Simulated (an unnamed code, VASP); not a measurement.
## Two plane-wave programs on Cd2SeO

File POSCAR:

```
Cd2SeO
1.0
    3.8048908018      0.0000000000      0.0000000000
    0.0000000000      3.8048908018      0.0000000000
    0.0000000000      0.0000000000      5.2128024937
O Cd Se
1 2 1
Direct
    0.0000000000      0.0000000000      0.0000000000
    0.0000000000      0.0000000000      0.5000000000
    0.5000000000      0.5000000000      0.0000000000
    0.5000000000      0.5000000000      0.5000000000
```

Contents of INCAR.step1:

```
PREC     = Accurate       # precision mode
ENCUT    = 520            # plane-wave cutoff, eV
ISMEAR   = -1             # smearing method
SIGMA    = 0.02           # smearing width, eV
LREAL    = F              # projectors in reciprocal space
LASPH    = T              # aspherical terms in the spheres
NELM     = 80             # most SCF steps
NBANDS   = 26             # bands
GGA      = PE             # functional
ALGO     = Normal         # electronic algorithm
EDIFF    = 1E-4           # SCF threshold, eV
LWAVE    = T              # write WAVECAR
LCHARG   = F              # write CHGCAR
```

INCAR.step2

```
PREC     = Accurate       # precision mode
ENCUT    = 520            # plane-wave cutoff, eV
EDIFF    = 1E-7           # SCF threshold, eV
ISMEAR   = -1             # smearing method
SIGMA    = 0.02           # smearing width, eV
LREAL    = F              # projectors in reciprocal space
LASPH    = T              # aspherical terms in the spheres
NELM     = 80             # most SCF steps
ALGO     = Normal         # electronic algorithm
ISIF     = 2              # what is computed and relaxed
LWAVE    = F              # write WAVECAR
LCHARG   = F              # write CHGCAR
METAGGA  = R2SCAN         # meta-GGA
LMIXTAU  = T            
NBANDS   = 26             # bands
ISTART   = 1
```

Contents of KPOINTS:

```
regular mesh
0
Gamma
  6 6 4
```

Input for the unnamed code:

```yaml
crystal:
  lattice:
    - [3.8048908018, 0.0, 0.0]
    - [0.0, 3.8048908018, 0.0]
    - [0.0, 0.0, 5.2128024937]
  atoms:
    - { symbol: O, position: [0.0, 0.0, 0.0] }
    - { symbol: Cd, position: [0.0, 0.0, 0.5] }
    - { symbol: Se, position: [0.5, 0.5, 0.5] }
    - { symbol: Cd, position: [0.5, 0.5, 0.0] }
kpoints:
  mp_grid: { grid: [6, 6, 4] }
hamiltonian:
  xc: r2scan
scf:
  occupations: { method: fermi_dirac, width: 0.02 }
  n_extra_bands: 5
output:
  forces: true
  stress: true
  eigenvalues: true
```

Alike in both runs: task single point; functional r2SCAN; k mesh 6 × 6 × 4; occupations fermi-dirac, width 0.02 eV; no spin polarisation.

|  | VASP | unnamed code |
| --- | --- | --- |
| version | VASP 6.6.1 | unnamed code |
| potentials or method | VASP PAW PBE potentials, release 64 (O, Cd, Se) | plane waves, PAW |
| plane-wave cutoff (eV) | 520 | 500 |
| valence electrons in the cell | 36 | 62 |

The unnamed code gave:

- pressure (GPa): -2.5

Q: Which values does VASP return?

A: Pressure (GPa): -1.9.

VASP's potentials were made for PBE, not for r2SCAN. VASP's potentials hold 36 valence electrons a cell and the unnamed code's 62, so a difference there can come from the potentials and not from the codes.

How long it took:

|  | unnamed code | VASP |
| --- | --- | --- |
| wall time | 6.2 s | not given |
| run on | 2 threads | 1 core |
| processor | Arm Neoverse V1 | Intel Xeon 6975P-C (Granite Rapids) |
| launch command | `dft run input.yaml --threads 2 --pin off --max-ram 2764MiB --backend cpu --events-out ev --progress --plain --runs-dir out` | `mpirun -np 1 vasp_std > vasp.out` |

Each time is that of a single run on a host shared with other jobs, which can slow it. A time includes anything else that the run computed. The unnamed code was a development build.
